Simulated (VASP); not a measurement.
Write the native input for VASP 6.6.1 that does the following.

```yaml
Task: single point
Functional: PBE
Potentials_or_basis: VASP PAW PBE potentials, release 64 (C, H)
Cutoff: 520 eV
k_mesh: 1 × 1 × 1
Occupations: gaussian, width 0.005 eV
Spin: collinear spin
Starting_moments: "[1.0, 0.0, 0.0, 0.0] μB"
Dipole_correction: no
Further_INCAR_settings: ALGO = Normal; EDIFF = 1e-06; NBANDS = 16; ISYM = 0; NELMDL = -8
```

The structure of CH3 lies in POSCAR:

```
H3C
1.0
   15.0000000000      0.0000000000      0.0000000000
    0.0000000000     15.5000000000      0.0000000000
    0.0000000000      0.0000000000     16.0000000000
C H
1 3
Direct
    0.4999995345      0.4999998551      0.4999954976
    0.5723731141      0.4994465678      0.4988277619
    0.4643400114      0.5609209796      0.5021304597
    0.4632873400      0.4396325974      0.4990462807
```

These files were run (other wordings do the same):

INCAR

```
PREC = Accurate
ENCUT = 520
EDIFF = 1E-6
ISMEAR = 0
SIGMA = 0.005
LREAL = F
LASPH = T
NELM = 200
ALGO = Normal
ISIF = 2
LWAVE = F
LCHARG = F
ISPIN = 2
MAGMOM = 1 0 0 0
LORBIT = 11
GGA = PE
NBANDS = 16
ISYM = 0
GGA_COMPAT = F
NELMDL = -8
```

KPOINTS

```
regular mesh
0
Gamma
  1 1 1
```

Potentials or basis: VASP PAW PBE potentials, release 64 (C, H).

Command:

```sh
$ cat potpaw_PBE.64/C/POTCAR potpaw_PBE.64/H/POTCAR > POTCAR
$ mpirun -np 1 vasp_gam > vasp.out
```

Results of the run:

```
Largest force                                         : 0.019 eV/Å
Gap between the frontier levels                       : 2.52 eV
Net moment                                            : 1.00 μB per cell
Site moments                                          : C +0.48; H -0.01 μB
Valence electrons inside the program's atomic spheres : C 2.51; H 0.69
```

It took 12 min on 1 thread of Intel Xeon 8259CL, on a shared host, peak memory 3.5 GiB.
